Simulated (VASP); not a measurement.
Here is a VASP 6.6.1 calculation.

POSCAR

```
SrMg2O3
1.0
   -1.6318570444      1.6318570444      6.6406930248
    1.6318570444     -1.6318570444      6.6406930248
    1.6318570444      1.6318570444     -6.6406930248
Mg O Sr
2 3 1
Direct
    0.8252827387      0.8252827387      0.0000000000
    0.1747172613      0.1747172613      0.0000000000
    0.6787207081      0.6787207081      0.0000000000
    0.0000000000      0.0000000000      0.0000000000
    0.3212792919      0.3212792919      0.0000000000
    0.5000000000      0.5000000000      0.0000000000
```

Contents of INCAR.step1:

```
PREC = Accurate ; ENCUT = 520
ISMEAR = 0 ; SIGMA = 0.01
LREAL = False ; LASPH = True
NELM = 100 ; NBANDS = 25
GGA = PE ; ALGO = Normal
EDIFF = 1E-4 ; LWAVE = True
LCHARG = False
```

Contents of INCAR.step2:

```
PREC = Accurate ; ENCUT = 520
EDIFF = 1E-7 ; ISMEAR = 0
SIGMA = 0.01 ; LREAL = False
LASPH = True ; NELM = 100
ALGO = Normal ; ISIF = 2
LWAVE = False ; LCHARG = False
METAGGA = R2SCAN ; LMIXTAU = True
NBANDS = 25 ; ISTART = 1
```

The input KPOINTS:

```
Automatic mesh
0
Gamma
  8 8 8
```

Potentials or basis: VASP PAW PBE potentials, release 64 (Mg, O, Sr_sv).

The run is started by

```console
$ cat potpaw_PBE.64/Mg/POTCAR potpaw_PBE.64/O/POTCAR potpaw_PBE.64/Sr_sv/POTCAR > POTCAR
$ cp INCAR.step1 INCAR
$ mpirun -np 1 vasp_std > vasp.out
$ cp INCAR.step2 INCAR
$ mpirun -np 1 vasp_std > vasp.out
```

Q: Estimate the pressure.

A: 9.1 GPa.

Q: What does it give for the largest force?

A: 0.287 eV/Å.

Forces on the atoms (eV/Å):
```
Mg   0.000  0.000  0.287
Mg   0.000  0.000 -0.287
O    0.000  0.000 -0.025
O    0.000  0.000  0.000
O    0.000  0.000  0.025
Sr   0.000  0.000  0.000
```

Caveat: the cell stands under pressure; the PAW data sets were made with another functional, which shifts forces and pressure a little.

The r2SCAN single point behind this (6 atoms in its input) took 18 min of wall time on one MPI rank of Intel Xeon Platinum 8488C (Sapphire Rapids). The host was shared with other jobs, which can slow a run.
